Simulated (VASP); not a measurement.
# P (P2/m) in VASP: notebook, part 2 of 2

VASP 6.6.1. The steps go on from the part before.

### Step 3. Single point, PBEsol (strain -0.1125 x Voigt [1, 0, 0, 0, 0, 0])

The input, INCAR:

```
ALGO = Normal
EDIFF = 1E-6
ENCUT = 520
GGA = PS
ISIF = 2
ISMEAR = 0
LASPH = T
LCHARG = F
LREAL = F
LWAVE = F
NBANDS = 12
NELM = 60
PREC = Accurate
SIGMA = 0.15
```

The input, KPOINTS:

```
k-points
0
Gamma
  24 24 12
```

The input, POSCAR:

```
P
1.0
    2.1608292323      0.0000000000      0.0052449061
    0.0000000000      2.4346254890      0.0000000000
   -0.0087882088      0.0000000000      4.7929475526
P
2
Direct
    0.0000000000      0.0000000000      0.2500000000
    1.0000000000      0.0000000000      0.7500000000
```

Potentials or basis: VASP PAW PBE potentials, release 64 (P).

Run with:

```bash
$ cat potpaw_PBE.64/P/POTCAR > POTCAR
$ mpirun -np 1 vasp_std > vasp.out
```

OUTCAR:

```text
EDIFF = 1E-6
   ENCUT = 520
   GGA = PS
   ISIF = 2
   ISMEAR = 0
   LASPH = T
   LREAL = F
   NELM = 60
   PREC = Accurate

 ion  position               nearest neighbor table
   1  0.000  0.000  0.250-   2 2.40   2 2.40
   2  0.000  0.000  0.750-   1 2.40   1 2.40

  LATTYP: Found a simple monoclinic cell.
 ALAT       =     2.1608355977
 B/A-ratio  =     1.1267055632
 C/A-ratio  =     2.2181028555
 COS(beta)  =    -0.0005936919

  Lattice vectors:

 A1 = (   2.1608292323,   0.0000000000,   0.0052449061)
 A2 = (   0.0000000000,  -2.4346254890,   0.0000000000)
 A3 = (   0.0087882088,   0.0000000000,  -4.7929475526)

Analysis of symmetry for initial positions (statically):
=====================================================================
 Subroutine PRICEL returns following result:

  LATTYP: Found a simple monoclinic cell.
 ALAT       =     2.1608355977
 B/A-ratio  =     1.1267055632
 C/A-ratio  =     1.1090514278
 COS(beta)  =    -0.0005936919

  Lattice vectors:

 A1 = (   2.1608292323,   0.0000000000,   0.0052449061)
 A2 = (   0.0000000000,  -2.4346254890,   0.0000000000)
 A3 = (   0.0043941044,   0.0000000000,  -2.3964737763)

   2 primitive cells build up your supercell.

 Routine SETGRP: Setting up the symmetry group for a
 simple monoclinic supercell.

 Subroutine GETGRP returns: Found  4 space group operations
 (whereof  4 operations were pure point group operations)
 out of a pool of  4 trial point group operations.

The static configuration has the point symmetry C_2h.

Analysis of symmetry for dynamics (positions and initial velocities):
=====================================================================
 Subroutine PRICEL returns following result:

  LATTYP: Found a simple monoclinic cell.
 ALAT       =     2.1608355977
 B/A-ratio  =     1.1267055632
 C/A-ratio  =     1.1090514278
 COS(beta)  =    -0.0005936919

[... 134 lines left out ...]
  volume/ion in A,a.u.               =      12.61        85.08
  Fermi-wavevector in a.u.,A,eV,Ry     =   1.202788  2.272940 19.683535  1.446699
  Thomas-Fermi vector in A             =   2.338560
   LORBIT       =      0    0 simple, 1 ext, 2 COOP (PROOUT), +10 PAW based schemes
   GGA     = PS    functional components
   LHFCALC =     F    Hartree Fock is set to
   AEXX    =    0.0000 exact exchange contribution
   IVDW    =     0    specifies the selected vdW correction
   LEPSILON=     F    determine dielectric tensor
   LRPA    =     F    only Hartree local field effects (RPA)
 non-spin polarized calculation
 Gauss-broadening in eV      SIGMA  =   0.15
  energy-cutoff  :      520.00
  volume of cell :       25.21
 maximum number of plane-waves:       712
   NGX =  9   NGY =  9   NGZ = 17

 number of electron      10.0000000 magnetization

 number of electron       9.9999996 magnetization

 Free energy of the ion-electron system (eV)
  ---------------------------------------------------
  ext. energy  EPLUGINS =         0.00000000
  ---------------------------------------------------
  free energy    TOTEN  =       -11.09445841 eV

  energy without entropy =      -11.08654085  energy(sigma->0) =      -11.09049963

 E-fermi :  11.7450     XC(G=0): -11.9953

 val. band max:       11.7448444165   @ k =   0.2917   0.2500  -0.0000
 cond. band min:      11.7456992044   @ k =  -0.2917   0.0833   0.1667
 fundamental gap:      0.0008547879
 Fermi energy:        11.7449823381

 k-point     1 :       0.0000    0.0000    0.0000
  band No.  band energies     occupation
      1      -6.4079      2.00000
      2      -1.9051      2.00000
      3       1.6881      2.00000
      4      15.4419      0.00000
      5      16.1211      0.00000
      6      17.5170      0.00000
      7      18.4915      0.00000
      8      18.5027      0.00000
      9      20.7433      0.00000
     10      21.4833      0.00000
     11      24.4721      0.00000
     12      24.9492      0.00000
[... 331 lines left out ...]
 k-point    24 :       0.4167    0.0417    0.0000
  band No.  band energies     occupation
      1      -1.2100      2.00000
      2       3.1973      2.00000
      3       3.7759      2.00000
      4       6.2629      2.00000
      5       7.8933      2.00000
      6      13.1786      0.00000
      7      18.7803      0.00000
      8      20.2376      0.00000
      9      21.9950      0.00000
     10      22.0817      0.00000
     11      25.0418      0.00000
     12      26.4135      0.00000

 [... further k-points ...]
[... 5 lines left out ...]
  --------------------------------------------------------------------------------------
  -------------------------------------------------------------------------------------
  Total        8.9536116      0.9543158      1.3446286      0.0000000      0.0000000      0.0126803
  in kB      568.9205378     60.6380860     85.4389116      0.0000000      0.0000000      0.8057200
  external PRESSURE =     238.3325118 kB  Pullay stress =       0.0000000 kB

 VOLUME and BASIS-vectors are now :
 -----------------------------------------------------------------------------
  energy-cutoff  :      520.00
  volume of cell :       25.21
      direct lattice vectors                 reciprocal lattice vectors
     2.160829232  0.000000000  0.005244906     0.462783238  0.000000000  0.000848546
     0.000000000  2.434625489  0.000000000     0.000000000  0.410740791  0.000000000
    -0.008788209  0.000000000  4.792947553    -0.000506422  0.000000000  0.208638951

 POSITION                                       TOTAL-FORCE (eV/Angst)
 -----------------------------------------------------------------------------------
     -0.00220      0.00000      1.19824         0.000000      0.000000     -0.000000
     -0.00659      0.00000      3.59471        -0.000000      0.000000      0.000000
 -----------------------------------------------------------------------------------
    total drift:                                0.000000      0.000000     -0.000000

  FREE ENERGIE OF THE ION-ELECTRON SYSTEM (eV)
  ---------------------------------------------------
  free  energy   TOTEN  =       -11.0944584147 eV

  energy  without entropy=      -11.0865408464  energy(sigma->0) =      -11.09049963
```

OSZICAR:

```text
N       E                     dE             d eps       ncg     rms          rms(c)
DAV:   1     0.176024765664E+02    0.17602E+02   -0.46356E+03 45584   0.736E+02
DAV:   2    -0.102223429859E+02   -0.27825E+02   -0.26326E+02 59992   0.116E+02
DAV:   3    -0.111520493950E+02   -0.92971E+00   -0.92088E+00 58904   0.192E+01
DAV:   4    -0.111564801619E+02   -0.44308E-02   -0.44298E-02 53964   0.160E+00
DAV:   5    -0.111565049527E+02   -0.24791E-04   -0.24789E-04 58596   0.112E-01    0.872E+00
DAV:   6    -0.111136438445E+02    0.42861E-01   -0.15305E-02 52540   0.738E-01    0.519E+00
DAV:   7    -0.110946570497E+02    0.18987E-01   -0.28013E-02 52752   0.104E+00    0.131E-01
DAV:   8    -0.110944493068E+02    0.20774E-03   -0.29789E-03 52344   0.377E-01    0.762E-02
DAV:   9    -0.110944566347E+02   -0.73279E-05   -0.33552E-05 57892   0.422E-02    0.516E-02
DAV:  10    -0.110944583309E+02   -0.16962E-05   -0.40231E-06 53528   0.142E-02    0.188E-02
DAV:  11    -0.110944584147E+02   -0.83850E-07   -0.23980E-07 31032   0.349E-03
   1 F= -.11094458E+02 E0= -.11090500E+02  d E =-.791757E-02
```

stdout:

```text
POSCAR found type information on POSCAR P
 POSCAR found :  1 types and       2 ions
 scaLAPACK will be used
 -----------------------------------------------------------------------------
|                                                                             |
|                                                                             |
|     You enforced a specific xc type in the INCAR file but a different       |
|     I HOPE YOU KNOW WHAT YOU ARE DOING!                                     |
|                                                                             |
 -----------------------------------------------------------------------------

 LDA part: xc-table for (Slater+PW92), standard interpolation
 POSCAR, INCAR and KPOINTS ok, starting setup
 FFT: planning ... GRIDC
 FFT: planning ... GRID_SOFT
 FFT: planning ... GRID
 WAVECAR not read
 entering main loop
```

Wall time 3.1 min (1 thread of Intel Xeon 6975P-C (Granite Rapids), shared host); peak memory 0.5 GiB.

Results:

| Property | Result |
| --- | --- |
| Free energy | -11.0945 eV |
| Pressure | 23.8 GPa |
| Band gap on the k mesh | zero (bands 5 and 6 overlap by 8.61 eV) |

Stress tensor (GPa, compression positive):
```
56.89  0.00  0.08
 0.00  6.06  0.00
 0.08  0.00  8.54
```

Levels at points of the mesh, in eV from the Fermi level:
| k point | band 1 | band 2 | band 3 | band 4 | band 5 | band 6 | band 7 | band 8 | band 9 | band 10 |
| --- | --- | --- | --- | --- | --- | --- | --- | --- | --- | --- |
| (0.00, 0.00, 0.00) | -18.15 | -13.65 | -10.06 | 3.70 | 4.38 | 5.77 | 6.75 | 6.76 | 9.00 | 9.74 |
| (0.50, 0.00, 0.00) | -11.27 | -10.09 | -6.74 | -6.06 | -4.64 | 0.11 | 8.59 | 9.26 | 10.08 | 11.44 |
| (0.00, 0.50, 0.00) | -13.96 | -10.03 | -9.18 | -6.68 | -6.38 | -0.24 | 7.18 | 9.01 | 12.50 | 13.89 |
| (0.50, 0.50, 0.00) | -6.97 | -6.44 | -4.57 | -3.91 | -1.58 | -1.25 | 0.10 | 0.31 | 3.51 | 3.76 |
| (0.00, 0.00, 0.50) | -16.70 | -16.70 | -4.23 | -4.23 | 4.84 | 4.84 | 7.35 | 7.35 | 10.84 | 10.84 |
| (0.50, 0.00, 0.50) | -9.78 | -9.78 | -8.84 | -8.84 | 1.56 | 1.56 | 5.17 | 5.17 | 9.66 | 9.66 |
| (0.00, 0.50, 0.50) | -12.49 | -12.49 | -8.71 | -8.71 | -0.78 | -0.78 | 5.12 | 5.12 | 13.53 | 13.53 |
| (0.50, 0.50, 0.50) | -5.80 | -5.80 | -4.99 | -4.99 | -3.34 | -3.34 | 1.46 | 1.46 | 5.99 | 5.99 |

Caveat: the cell differs from its parent crystal (strain -0.1125 x Voigt [1, 0, 0, 0, 0, 0]); the stress differs along the axes, from 6 to 57 GPa; the PAW data sets were made with another functional, which shifts forces and pressure a little.
